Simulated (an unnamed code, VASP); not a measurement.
## One calculation of TaS2, two programs

```
S Ta
1.0
     3.22749    0.00000    0.00000
    -1.61375    2.79509    0.00000
     0.00000    0.00000   24.32000
S Ta
2 1
Direct
  0.66667 0.33333 0.31426
  0.66667 0.33333 0.44316
  0.33333 0.66667 0.37897
```

Alike in both runs: task single point; functional LDA; k mesh 12 × 12 × 1; occupations gaussian, width 0.04 eV; no spin polarisation.

|  | VASP | unnamed code |
| --- | --- | --- |
| version | VASP 6.6.1 | unnamed code |
| potentials or method | VASP PAW LDA potentials, release 64 (S, Ta_pv) | scalar-relativistic, plane waves, PAW |
| plane-wave cutoff (eV) | 400 | 420 |
| valence electrons in the cell | 23 | 25 |

The unnamed code gave:

```
gap on the k mesh at the Fermi level (eV) : none
rms of the force components (eV/Å)        : 0.068
```

Problem. Estimate VASP's values.

Solution. gap on the k mesh at the Fermi level (eV): none; rms of the force components (eV/Å): 0.065.

The unnamed code warns that its potentials were made for another functional, while VASP's fit it. LDA's correlation is that of Perdew and Zunger in VASP and of Perdew and Wang (1992) in the unnamed code. A gap of «none» marks a metal or a gap that the smearing closes. VASP's potentials hold 23 valence electrons a cell and the unnamed code's 25, so a difference there can come from the potentials and not from the codes. The unnamed code's warnings: xc potential rough in thin density.

Spin-orbit coupling is off throughout.

Time and hardware:

|  | VASP | unnamed code |
| --- | --- | --- |
| wall time | not given | 4.4 s |
| run on | 1 core | 2 threads |
| processor | Intel Xeon 8481C | Intel Xeon Platinum 8488C (Sapphire Rapids) |
| launch command | `mpirun -np 1 vasp_std > vasp.out` | `dft run input.yaml --threads 2 --pin off --max-ram 5120MiB --backend cpu --events-out ev --progress --plain --runs-dir out` |

Each run was timed once on a host shared with other jobs, which can slow it. A time includes anything else that the run computed. The unnamed code was a development build.
